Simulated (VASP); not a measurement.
CoSi2: electric field gradients with PBE

The system is CoSi2.

```
Co Si
1.0
     0.00000    2.68250    2.70933
     2.68250    0.00000    2.70933
     2.68250    2.68250    0.00000
Co Si
1 2
Direct
  0.00000 0.00000 0.00000
  0.25000 0.25000 0.25000
  0.75000 0.75000 0.75000
```

This cell differs from its parent crystal: zz strain of +1 %.

- Program: VASP 6.6.1
- Task: electric field gradients
- Functional: PBE
- Potentials or basis: VASP PAW PBE potentials, release 64 (Co, Si)
- Cutoff: 520 eV
- k mesh: 11 × 11 × 11
- Occupations: fermi-dirac, width 0.05 eV
- Spin: collinear spin, ferromagnetic start
- Starting moments: [2.0, 0.0, 0.0] μB
- Dipole correction: no
- Further INCAR settings: ALGO = Normal; EDIFF = 1e-08; NBANDS = 20

```json
{"Pressure": "-2.4 GPa", "Net moment": "0.00 μB per cell", "Largest electric field gradient by atom": "Co +0.24; Si +0.23 V/Å²", "Valence electrons inside the program's atomic spheres": "Co 8.81; Si 1.58"}
```

Stress tensor (GPa, compression positive):
```
-2.10  0.00  0.00
 0.00 -2.10  0.00
 0.00  0.00 -2.98
```

Levels at points of the mesh, in eV from the Fermi level:
Spin up:
```csv
k point,band 7,band 8,band 9,band 10,band 11,band 12
"(0.00, 0.00, 0.00)",0.62,3.31,3.31,3.37,3.44,3.49
```
Spin down:
| k point | band 6 | band 7 | band 8 | band 9 | band 10 | band 11 | band 12 | band 13 |
| --- | --- | --- | --- | --- | --- | --- | --- | --- |
| (0.00, 0.00, 0.00) | -1.83 | 0.62 | 3.31 | 3.31 | 3.37 | 3.44 | 3.49 | 3.49 |

It took 2.5 min on 1 thread of AMD EPYC 9R45 96-Core Processor (Zen 5), with other jobs on the host, peak memory 0.25 GiB.

Caveat: the cell differs from its parent crystal (zz strain of +1 %); the moments typed at the start vanished in this run; without QUAD_EFG the Cq values of the log hold for a quadrupole moment of 1 mb, not for the nuclei.
